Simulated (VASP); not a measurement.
# BN (I-4m2) in VASP: further runs, part 2 of 2

VASP 6.6.1. Earlier steps stand in the parts before.

## (4) Single point, r2SCAN

Contents of POSCAR:

```
BN
1.0
    0.0000000000      1.6079872071      2.2736939108
    1.6079872071      0.0000000000      2.2736939108
    1.6079872071      1.6079872071      0.0000000000
B N
1 1
Direct
    0.0000000000      0.0000000000      0.0000000000
    0.7500000000      0.7500000000      0.7500000000
```

Contents of INCAR.step1:

```
SYSTEM = BN
PREC = Accurate ; ENCUT = 1460
ISMEAR = 0 ; SIGMA = 0.05
LREAL = .False. ; LASPH = .True.
NELM = 120 ; NBANDS = 11
GGA = PE ; ALGO = Normal
EDIFF = 1E-5 ; LWAVE = .True.
LCHARG = .False. ; GGA_COMPAT = .False.
```

Contents of INCAR.step2:

```
SYSTEM = BN
PREC = Accurate ; ENCUT = 1460
EDIFF = 1E-6 ; ISMEAR = 0
SIGMA = 0.05 ; LREAL = .False.
LASPH = .True. ; NELM = 120
ALGO = Normal ; ISIF = 2
LWAVE = .False. ; LCHARG = .False.
METAGGA = R2SCAN ; LMIXTAU = .True.
NBANDS = 11 ; ISTART = 1
GGA_COMPAT = .False.
```

Contents of KPOINTS:

```
regular mesh
0
Gamma
  12 12 12
  0 0 0
```

Potentials or basis: VASP PAW PBE potentials, release 64 (B_h, N_h).

Run with:

```bash
> cat potpaw_PBE.64/B_h/POTCAR potpaw_PBE.64/N_h/POTCAR > POTCAR
> cp INCAR.step1 INCAR
> mpirun -np 1 vasp_std > vasp.out
> cp INCAR.step2 INCAR
> mpirun -np 1 vasp_std > vasp.out
```

OUTCAR:

```text
SYSTEM = BN
   PREC = Accurate
   ENCUT = 1460
   EDIFF = 1E-6
   ISMEAR = 0
   LREAL = .False.
   LASPH = .True.
   NELM = 120
   ISIF = 2
   METAGGA = R2SCAN
   ISTART = 1

 ion  position               nearest neighbor table
   1  0.000  0.000  0.000-
   2  0.750  0.750  0.750-

  LATTYP: Found a body centered tetragonal cell.
 ALAT       =     2.2740373164
 C/A-ratio  =     1.9996979772

  Lattice vectors:

 A1 = (  -1.6079872071,   0.0000000000,   2.2736939108)
 A2 = (   1.6079872071,   0.0000000000,   2.2736939108)
 A3 = (   0.0000000000,   1.6079872071,  -2.2736939108)

Analysis of symmetry for initial positions (statically):
=====================================================================
 Subroutine PRICEL returns:
 Original cell was already a primitive cell.

 Routine SETGRP: Setting up the symmetry group for a
 body centered tetragonal supercell.

 Subroutine GETGRP returns: Found  8 space group operations
 (whereof  8 operations were pure point group operations)
 out of a pool of 16 trial point group operations.

The static configuration has the point symmetry D_2d.

Analysis of symmetry for dynamics (positions and initial velocities):
=====================================================================
 Subroutine PRICEL returns:
 Original cell was already a primitive cell.

 Routine SETGRP: Setting up the symmetry group for a
 body centered tetragonal supercell.

 Subroutine GETGRP returns: Found  8 space group operations
 (whereof  8 operations were pure point group operations)
 out of a pool of 16 trial point group operations.

The dynamic configuration has the point symmetry D_2d.

 Subroutine INISYM returns: Found  8 space group operations
 (whereof  8 operations are pure point group operations),
 and found     1 'primitive' translations

----------------------------------------------------------------------------------------

                                     Primitive cell
[... 117 lines left out ...]
   LHFCALC =     F    Hartree Fock is set to
   AEXX    =    0.0000 exact exchange contribution
   IVDW    =     0    specifies the selected vdW correction
   LEPSILON=     F    determine dielectric tensor
   LRPA    =     F    only Hartree local field effects (RPA)
 non-spin polarized calculation
 Gauss-broadening in eV      SIGMA  =   0.05
  energy-cutoff  :     1460.00
  volume of cell :       11.76
 maximum number of plane-waves:      1506
   NGX = 17   NGY = 17   NGZ = 15

 number of electron       8.0000000 magnetization

 Free energy of the ion-electron system (eV)
  ---------------------------------------------------
  ext. energy  EPLUGINS =         0.00000000
  ---------------------------------------------------
  free energy    TOTEN  =       -16.69581208 eV

  energy without entropy =      -16.69581208  energy(sigma->0) =      -16.69581208

 E-fermi :  11.8208     XC(G=0): -13.8859

 val. band max:       11.4485269352   @ k =  -0.1667   0.1667   0.0000
 cond. band min:      12.7207214174   @ k =   0.5000   0.0000   0.5000
 fundamental gap:      1.2721944822
 Fermi energy:        11.8208267583

 k-point     1 :       0.0000    0.0000    0.0000
  band No.  band energies     occupation
      1     -12.0510      2.00000
      2       5.5986      2.00000
      3      11.2287      2.00000
      4      11.2287      2.00000
      5      17.0827      0.00000
      6      18.9931      0.00000
      7      18.9932      0.00000
      8      21.5333      0.00000
      9      29.0467      0.00000
     10      32.2499      0.00000
     11      36.3981      0.00000
[... 309 lines left out ...]
 k-point    24 :      -0.4167    0.1667    0.0000
  band No.  band energies     occupation
      1      -7.0826      2.00000
      2      -1.0870      2.00000
      3       2.2780      2.00000
      4      10.4561      2.00000
      5      16.3353      0.00000
      6      23.4586      0.00000
      7      23.5124      0.00000
      8      25.6980      0.00000
      9      33.4739      0.00000
     10      35.1705      0.00000
     11      37.9612      0.00000

 [... further k-points ...]

------------------------ aborting loop because EDIFF is reached ----------------------------------------

  FORCE on cell =-STRESS in cart. coord.  units (eV):
  Direction    XX          YY          ZZ          XY          YZ          ZX
  --------------------------------------------------------------------------------------
  -------------------------------------------------------------------------------------
  Total        8.4066359      8.4066359    -15.6160474      0.0000000     -0.0000000      0.0000000
  in kB     1145.5278375   1145.5278375  -2127.9162346      0.0000000     -0.0000000      0.0000000
  external PRESSURE =      54.3798135 kB  Pullay stress =       0.0000000 kB

 VOLUME and BASIS-vectors are now :
 -----------------------------------------------------------------------------
  energy-cutoff  :     1460.00
  volume of cell :       11.76
      direct lattice vectors                 reciprocal lattice vectors
     0.000000000  1.607987207  2.273693911    -0.310947747  0.310947747  0.219906469
     1.607987207  0.000000000  2.273693911     0.310947747 -0.310947747  0.219906469
     1.607987207  1.607987207  0.000000000     0.310947747  0.310947747 -0.219906469

 POSITION                                       TOTAL-FORCE (eV/Angst)
 -----------------------------------------------------------------------------------
      0.00000      0.00000      0.00000        -0.000000     -0.000000      0.000000
      2.41198      2.41198      3.41054         0.000000      0.000000      0.000000
 -----------------------------------------------------------------------------------
    total drift:                                0.000263      0.000263      0.000307

  FREE ENERGIE OF THE ION-ELECTRON SYSTEM (eV)
  ---------------------------------------------------
  free  energy   TOTEN  =       -16.6958120776 eV

  energy  without entropy=      -16.6958120776  energy(sigma->0) =      -16.69581208
```

Run time: 2.7 min. Hardware: 1 thread of Intel Xeon Platinum 8488C (Sapphire Rapids), shared host; peak memory 0.25 GiB.

What came out:

```
Free energy            : -16.6958 eV
Pressure               : 5.4 GPa
Band gap on the k mesh : 1.27 eV (least direct gap 2.46 eV)
```

Levels at points of the mesh, in eV from the valence-band top:
```
           k point  band 1  band 2  band 3  band 4  band 5  band 6  band 7  band 8  band 9
(0.00, 0.00, 0.00)  -23.50   -5.85   -0.22   -0.22    5.63    7.54    7.54   10.08   17.60
(0.50, 0.00, 0.00)  -18.72  -13.04   -6.99   -0.54    1.92   11.20   13.21   14.45   21.58
(0.50, 0.50, 0.00)  -20.06  -14.60   -3.32   -3.32    7.93   13.15   14.94   15.27   15.27
(0.50, 0.00, 0.50)  -15.86   -9.57   -7.99   -7.94    1.27    5.59   11.39   14.65   18.46
```

Caveat: the stress differs along the axes, from -213 to 115 GPa; the PAW data sets were made with another functional, which shifts forces and pressure a little.

## (5) The runs side by side

| cell | gap on the mesh (eV) | pressure (GPa) |
| --- | --- | --- |
| a = 2.485, b = 2.485, c = 2.947 Å, angles 53.6, 53.6, 72.7°, 2 atoms | 0.32 | -5.6 |
| a = 2.653, b = 2.653, c = 2.402 Å, angles 63.1, 63.1, 53.8°, 2 atoms | 3.28 | 0.3 |
| a = 2.785, b = 2.785, c = 2.274 Å, angles 65.9, 65.9, 48.2°, 2 atoms | 1.27 | 5.4 |

Alike in all rows: task single point; level r2SCAN; potentials or basis VASP PAW PBE potentials, release 64 (B_h, N_h); no spin polarisation; k mesh 12 × 12 × 12; cutoff (eV) 1460; smearing gaussian 0.05 eV.

Caveats: the PAW data sets were made with another functional, which shifts forces and pressure a little; the stress differs along the axes, from -61 to 105 GPa (at least some runs); semilocal functionals underestimate gaps, and a narrow one can read as zero (at least some runs); the stress differs along the axes, from -99 to 50 GPa (at least some runs); the stress differs along the axes, from -213 to 115 GPa (at least some runs).

Total energies depend on the potentials used, so only differences within one code and one set of settings carry meaning.
